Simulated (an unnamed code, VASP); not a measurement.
Mo in VASP and in the unnamed code

Contents of INCAR:

```
SYSTEM = Mo
PREC = Accurate
ENCUT = 520
EDIFF = 1E-6
ISMEAR = -1
SIGMA = 0.1
LREAL = .False.
LASPH = .True.
NELM = 150
ALGO = Normal
ISIF = 2
LWAVE = .False.
LCHARG = .False.
MAGMOM = 0 0 0
LORBIT = 11
LSORBIT = .True.
GGA_COMPAT = .False.
LORBMOM = .True.
LMAXMIX = 4
GGA = CA
NBANDS = 25
```

The input KPOINTS:

```
regular mesh
0
Gamma
  14 14 14
  0 0 0
```

File POSCAR:

```
Mo
1.0
    0.0000000000      1.9679579650      1.9679579650
    1.9679579650      0.0000000000      1.9679579650
    1.9679579650      1.9679579650      0.0000000000
Mo
1
Direct
    0.0000000000      0.0000000000      0.0000000000
```

Input for the unnamed code:

```yaml
crystal:
  lattice:
    - [0.0, 1.967957965, 1.967957965]
    - [1.967957965, 0.0, 1.967957965]
    - [1.967957965, 1.967957965, 0.0]
  atoms:
    - { symbol: Mo, position: [0.0, 0.0, 0.0] }
hamiltonian:
  xc: lda
  pseudopotentials:
    kind: paw_fr
    paw:
      Mo: "pseudopotentials/Mo.paw"
basis:
  ecutwfc: 420
  fft_grid_basis: typed
kpoints:
  mp_grid: { grid: [14, 14, 14], shift: [0, 0, 0] }
magnetization:
  noncollinear: true
  spin_orbit: true
scf:
  occupations: { method: fermi_dirac, width: 0.1 }
```

Alike in both runs: task single point; functional LDA; k mesh 14 × 14 × 14; occupations fermi-dirac, width 0.1 eV; non-collinear spin, spin-orbit coupling.

|  | VASP | unnamed code |
| --- | --- | --- |
| version | VASP 6.6.1 | unnamed code |
| potentials or method | VASP PAW LDA potentials, release 64 (Mo_sv), cutoff 520 eV | plane waves (420 eV) with PAW, fully relativistic with spin-orbit coupling |
| valence electrons in the cell | 14 | 14 |

```csv
,VASP,unnamed code,unnamed code less VASP
net moment per atom (μB),0.00,0.00,0.000
```

LDA's correlation is that of Perdew and Zunger in VASP and of Perdew and Wang (1992) in the unnamed code.

How long it took:

- unnamed code: 2.4 s of wall time on 2 threads of an Arm Neoverse V1.

Each time is that of a single run on a shared host, so it is rough. A time includes anything else that the run computed. The unnamed code was a development build. These times show the scale of the cost.
